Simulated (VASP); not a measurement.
Wanted: the native input for a VASP 6.6.1 run.

- Task: single point
- Functional: LDA
- Potentials or basis: VASP PAW LDA potentials, release 64 (Si)
- Cutoff: 500 eV
- k mesh: 8 × 8 × 8
- Occupations: gaussian, width 0.02 eV
- Spin: no spin polarisation
- Dipole correction: no
- Further INCAR settings: ALGO = Normal; EDIFF = 1e-06; NBANDS = 11

The structure of Si lies in POSCAR:

```
Si
1.0
    0.0000000000      2.7009713451      2.7009713451
    2.7009713451      0.0000000000      2.7009713451
    2.7009713451      2.7009713451      0.0000000000
Si
2
Direct
    0.0000000000      0.0000000000      0.0000000000
    0.2500000000      0.2500000000      0.2500000000
```

The input as run:

INCAR

```
PREC = Accurate ; ENCUT = 500
EDIFF = 1E-6 ; ISMEAR = 0
SIGMA = 0.02 ; LREAL = F
LASPH = T ; NELM = 120
ALGO = Normal ; ISIF = 2
LWAVE = F ; LCHARG = F
NBANDS = 11 ; GGA_COMPAT = F
```

KPOINTS

```
regular mesh
0
Gamma
  8 8 8
```

Potentials or basis: VASP PAW LDA potentials, release 64 (Si).

Launch:

```console
$ cat potpaw_LDA.64/Si/POTCAR > POTCAR
$ mpirun -np 1 vasp_std > vasp.out
```

Results of the run:

The pressure is 0.1 GPa. The band gap on the k mesh is 0.49 eV (least direct gap 2.53 eV).

Run time: 7.6 s on 1 thread of Intel Xeon 8481C, with other jobs on the host, peak memory 0.13 GiB.
